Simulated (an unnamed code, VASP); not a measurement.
## CdF2 in VASP and in the unnamed code

```
Cd F
1.0
     5.84457    0.00000    0.00000
     0.00000    3.56021    0.00000
     0.00000    0.00000    6.95001
Cd F
4 8
Direct
  0.74667 0.25000 0.10912
  0.24667 0.25000 0.39088
  0.25333 0.75000 0.89088
  0.75333 0.75000 0.60912
  0.64165 0.25000 0.42198
  0.14165 0.25000 0.07802
  0.35835 0.75000 0.57802
  0.85835 0.75000 0.92198
  0.51571 0.25000 0.83644
  0.01571 0.25000 0.66356
  0.48429 0.75000 0.16356
  0.98429 0.75000 0.33644
```

Alike in both runs: task single point; functional PBE; k mesh 6 × 10 × 6; occupations gaussian, width 0.05 eV; no spin polarisation.

|  | VASP | unnamed code |
| --- | --- | --- |
| version | VASP 6.6.1 | unnamed code |
| potentials or method | VASP PAW PBE potentials, release 64 (Cd, F) | scalar-relativistic, plane waves, PAW |
| plane-wave cutoff (eV) | 520 | 420 |
| valence electrons in the cell | 104 | 136 |

The unnamed code gave:

```
gap on the k mesh at the Fermi level (eV)                     : 2.96
pressure (GPa)                                                : 5.3
traceless stress, the component that is largest in VASP (GPa) : -0.05
rms of the force components (eV/Å)                            : 0.018
```

Task: Estimate VASP's values.

Result: gap on the k mesh at the Fermi level (eV): 2.92; pressure (GPa): 6.2; traceless stress, the component that is largest in VASP (GPa): -0.12; rms of the force components (eV/Å): 0.024.

Atom by atom the forces differ by 0.018 eV/Å (rms over components). VASP's potentials hold 104 valence electrons a cell and the unnamed code's 136, so a difference there can come from the potentials and not from the codes.

Cost of the runs:

- unnamed code: 130 s of wall time on 1 thread of an Arm Neoverse V1, started by `dft run input.yaml --threads 1 --pin off --max-ram 3072MiB --backend cpu --events-out ev --progress --plain --runs-dir out`.

Each run was timed once on a host shared with other jobs, which can slow it. A run may also have computed things that aren't shown. The unnamed code was a development build.
